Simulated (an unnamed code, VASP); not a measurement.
# Sn3P4 in VASP and in the unnamed code

File INCAR:

```
SYSTEM = Sn3P4
ALGO = Normal
EDIFF = 1E-7
EDIFFG = -0.04
ENCUT = 600
GGA = PE
IBRION = 2
ISIF = 3
ISMEAR = 0
LASPH = .True.
LCHARG = .False.
LREAL = .False.
LWAVE = .False.
NELM = 100
NSW = 90
PREC = Accurate
SIGMA = 0.1
```

KPOINTS

```
k-points
0
Gamma
  4 4 4
  0 0 0
```

The input POSCAR:

```
Sn3P4
1.0
    5.1249344500      0.0000000000      0.0000000000
    0.0000000000      5.1249344500      0.0000000000
    0.0000000000      0.0000000000      5.1249344500
Sn P
3 4
Direct
    0.5000000000      0.0000000000      0.0000000000
    0.0000000000      0.5000000000      0.0000000000
    0.0000000000      0.0000000000      0.5000000000
    0.0000000000      0.5000000000      0.5000000000
    0.5000000000      0.0000000000      0.5000000000
    0.5000000000      0.5000000000      0.0000000000
    0.0000000000      0.0000000000      0.0000000000
```

Input for the unnamed code:

```yaml
crystal:
  lattice:
    - [5.12493445, 0.0, 0.0]
    - [0.0, 5.12493445, 0.0]
    - [0.0, 0.0, 5.12493445]
  atoms:
    - { symbol: Sn, position: [0.5, 0.0, 0.0] }
    - { symbol: Sn, position: [0.0, 0.5, 0.0] }
    - { symbol: Sn, position: [0.0, 0.0, 0.5] }
    - { symbol: P, position: [0.0, 0.5, 0.5] }
    - { symbol: P, position: [0.5, 0.0, 0.5] }
    - { symbol: P, position: [0.5, 0.5, 0.0] }
    - { symbol: P, position: [0.0, 0.0, 0.0] }
basis:
  ecutwfc: 420
kpoints:
  mp_grid: { grid: [4, 4, 4] }
hamiltonian:
  xc: pbe
scf:
  occupations: { method: gaussian, width: 0.1 }
  lower_state_search: "off"
output:
  forces: true
  stress: true
  eigenvalues: true
relax:
  adjacent_minimum: "off"
  f_tol: 0.04
  max_steps: 70
  cell: { stress_tol: 0.4 }
```

Change from the starting cell: ordered vacancies on the cation sites of rock salt (Pm-3m, No. 221).

Alike in both runs: task relaxation of cell and atoms; functional PBE; k mesh 4 × 4 × 4; occupations gaussian, width 0.1 eV; no spin polarisation.

|  | VASP | unnamed code |
| --- | --- | --- |
| version | VASP 6.6.1 | unnamed code |
| potentials or method | VASP PAW PBE potentials, release 64 (Sn_d, P) | scalar-relativistic, plane waves, PAW |
| plane-wave cutoff (eV) | 600 | 420 |
| valence electrons in the cell | 62 | 62 |

```tsv
	VASP	unnamed code	unnamed code less VASP
gap on the k mesh at the Fermi level, each at its own relaxed structure (eV)	none	none	-
relaxed volume (Å³/atom)	23.16	23.15	-0.011
relaxed length of the cell vector where the two differ most in proportion (Å)	5.453	5.452	-0.0008
```

A gap of «none» marks a metal or a gap that the smearing closes.

Noted on VASP's run: the volume moved by over 15 %.

Run times:

- unnamed code: 17 s of wall time on 1 thread of an Arm Neoverse V2, started by `dft run input.yaml --threads 1 --pin off --max-ram 2048MiB --backend cpu --events-out ev --progress --plain --runs-dir out`.

Each run was timed once on a host shared with other jobs, which can slow it. The unnamed code's time covers its whole relaxation, of 5 steps. The unnamed code was a development build. These times show the scale of the cost.
